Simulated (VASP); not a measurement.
## Cu: single point with PBE

Crystal: Cu.

```
Cu
1.0
     2.59745    0.00000    0.00000
    -1.29872    2.24946    0.00000
     0.00000    0.00000    4.11257
Cu
2
Direct
  0.33333 0.66667 0.25000
  0.66667 0.33333 0.75000
```

This cell differs from its parent crystal: strain +0.025 along x and y, +0.000 along z.

```json
{
 "Program": "VASP 6.6.1",
 "Task": "single point",
 "Functional": "PBE",
 "Potentials or basis": "VASP PAW PBE potentials, release 64 (Cu_sv_GW)",
 "Cutoff": "820 eV",
 "k mesh": "24 × 24 × 12",
 "Occupations": "gaussian, width 0.15 eV",
 "Spin": "no spin polarisation"
}
```

* Pressure: -2.1 GPa
* Band gap on the k mesh: zero (bands 19 and 20 overlap by 5.72 eV)

Stress tensor (GPa, compression positive):
```
-4.02  0.00  0.00
 0.00 -4.02  0.00
 0.00  0.00  1.70
```

Levels at points of the mesh, in eV from the Fermi level:
```
           k point  band 15  band 16  band 17  band 18  band 19  band 20  band 21  band 22  band 23  band 24
(0.00, 0.00, 0.00)    -2.66    -2.49    -2.49    -1.67    -1.67    -0.72     4.09    20.77    20.77    20.79
(0.50, 0.00, 0.00)    -2.59    -1.63    -1.52    -1.50    -0.06     1.40     7.79     8.23    10.72    11.01
(0.00, 0.00, 0.50)    -2.96    -2.96    -1.89    -1.89    -1.89    -1.89    13.08    13.08    21.50    21.50
(0.50, 0.00, 0.50)    -1.85    -1.85    -1.56    -1.56     0.44     0.44     4.66     4.66    15.55    15.55
```

It took 7.3 min on 1 thread of Intel(R) Xeon(R) Platinum 8375C CPU @ 2.90GHz (Ice Lake), on a shared host, peak memory 0.58 GiB.

Caveat: the cell differs from its parent crystal (strain +0.025 along x and y, +0.000 along z); the stress differs along the axes, from -4 to 2 GPa.
